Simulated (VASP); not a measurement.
A run of VASP 6.6.1 is set up as follows.

The input INCAR:

```
ALGO     = Normal         # electronic algorithm
EDIFF    = 1E-8           # SCF threshold, eV
ENCUT    = 400            # plane-wave cutoff, eV
GGA      = PE             # functional
GGA_COMPAT= False        
ISIF     = 2              # what is computed and relaxed
ISMEAR   = -1             # smearing method
LASPH    = True           # aspherical terms in the spheres
LCHARG   = False          # write CHGCAR
LEFG     = True         
LREAL    = False          # projectors in reciprocal space
LWAVE    = False          # write WAVECAR
NBANDS   = 16             # bands
NELM     = 120            # most SCF steps
PREC     = Accurate       # precision mode
SIGMA    = 0.03           # smearing width, eV
```

The input KPOINTS:

```
k-points
0
Gamma
  12 12 12
```

File POSCAR:

```
TiAs
1.0
    3.2577875696      0.0000000000      0.0000000000
    0.0000000000      3.2577875696      0.0000000000
    0.0000000000      0.0000000000      3.2577875696
Ti As
1 1
Direct
    0.0000000000      0.0000000000      0.0000000000
    0.5000000000      0.5000000000      0.5000000000
```

Potentials or basis: VASP PAW PBE potentials, release 64 (Ti_sv, As).

Launch:

```sh
$ cat potpaw_PBE.64/Ti_sv/POTCAR potpaw_PBE.64/As/POTCAR > POTCAR
$ mpirun -np 1 vasp_std > vasp.out
```

(1) Predict the band gap on the k mesh.

(2) What does it give for the pressure?

Answers

(1) zero (an odd number of electrons rules out a gap without spin polarisation).

(2) -6.3 GPa.

Caveat: the cell stands under tension; an odd number of electrons without spin polarisation forces a metal; a magnetic or distorted state may lie lower.

Timing: the VASP run behind this (2 atoms in its input) took 39 s (wall time) on one MPI rank of Intel Xeon 8481C. The host was shared with other jobs, which can slow a run.
